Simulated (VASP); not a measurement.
Wanted: the native input for a VASP 6.6.1 run.

```yaml
Task: single point
Functional: revPBE
Potentials_or_basis: VASP PAW PBE potentials, release 64 (Ce)
Cutoff: 520 eV
k_mesh: 12 × 12 × 9
Occupations: fermi-dirac, width 0.05 eV
Spin: collinear spin, antiferromagnetic start
Starting_moments: "[1.0, -1.0] μB"
Dipole_correction: no
Further_INCAR_settings: ALGO = Normal; EDIFF = 1e-06; NBANDS = 23
```

The structure of Ce lies in POSCAR:

```
Ce
1.0
    3.3923379164      0.0000000000      0.0000000000
    0.0000000000      3.3923379164      0.0000000000
    0.0000000000      0.0000000000      4.7727603351
Ce
2
Direct
    1.0000000000      1.0000000000      0.0000000000
    0.5000000000      0.5000000000      0.5000000000
```

These files were run (other wordings do the same):

INCAR

```
  PREC = Accurate
  ENCUT = 520
  EDIFF = 1E-6
  ISMEAR = -1
  SIGMA = 0.05
  LREAL = False
  LASPH = True
  NELM = 150
  ALGO = Normal
  ISIF = 2
  LWAVE = False
  LCHARG = True
  ISPIN = 2
  MAGMOM = 1 -1
  LORBIT = 11
  LMAXMIX = 6
  GGA = RE
  LELF = True
  LVHAR = True
  NBANDS = 23
```

KPOINTS

```
Automatic mesh
0
Gamma
  12 12 9
```

Potentials or basis: VASP PAW PBE potentials, release 64 (Ce).

Run with:

```console
$ cat potpaw_PBE.64/Ce/POTCAR > POTCAR
$ mpirun -np 1 vasp_std > vasp.out
```

It gave:

```
Pressure                                              : -0.2 GPa
Band gap on the k mesh                                : zero (filled and empty bands overlap)
Net moment                                            : 0.00 μB per cell
Valence electrons inside the program's atomic spheres : Ce 9.89
```

Caveat: the magnetic or orbital state may not be the lowest; the moments typed at the start vanished in this run; the PAW data sets were made with another functional, which shifts forces and pressure a little; spin-orbit coupling is left out, which moves the levels of the heavy elements; semilocal functionals describe open f shells poorly, which spoils levels, moments and volumes.

It took 9.8 min on 1 thread of Intel Xeon 8481C (shared host), peak memory 0.4 GiB.
